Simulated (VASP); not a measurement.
A run of VASP 6.6.1 is set up as follows.

INCAR

```
SYSTEM = Mg3TiCu4
PREC = Accurate
ENCUT = 600
EDIFF = 1E-6
ISMEAR = 0
SIGMA = 0.1
LREAL = .False.
LASPH = .True.
NELM = 120
ALGO = Normal
ISIF = 2
LWAVE = .False.
LCHARG = .False.
GGA = PE
NBANDS = 41
GGA_COMPAT = .False.
```

Contents of KPOINTS:

```
Automatic mesh
0
Gamma
  4 4 4
  0 0 0
```

File POSCAR:

```
Mg3TiCu4
1.0
   -3.1319177311      3.1319177311      3.1319177311
    3.1319177311     -3.1319177311      3.1319177311
    3.1319177311      3.1319177311     -3.1319177311
Mg Ti Cu
3 1 4
Direct
    0.0000000000      0.5000000000      0.5000000000
    0.5000000000      0.0000000000      0.5000000000
    0.5000000000      0.5000000000      0.0000000000
    0.0000000000      0.0000000000      0.0000000000
    0.5000000000      0.5000000000      0.5000000000
    0.0000000000      0.0000000000      0.5000000000
    0.0000000000      0.5000000000      0.0000000000
    0.5000000000      0.0000000000      0.0000000000
```

Potentials or basis: VASP PAW PBE potentials, release 64 (Mg, Ti_sv, Cu).

Launch:

```console
$ cat potpaw_PBE.64/Mg/POTCAR potpaw_PBE.64/Ti_sv/POTCAR potpaw_PBE.64/Cu/POTCAR > POTCAR
$ mpirun -np 1 vasp_std > vasp.out
```

What does it give for the pressure?

0.1 GPa.

Estimate the band gap on the k mesh.

zero (bands 31 and 32 overlap by 0.88 eV).

Time and hardware: the PBE single point behind this (8 atoms in its input) took 78 s of wall time on one MPI rank of Intel Xeon 8481C. The host was shared with other jobs, which can slow a run.
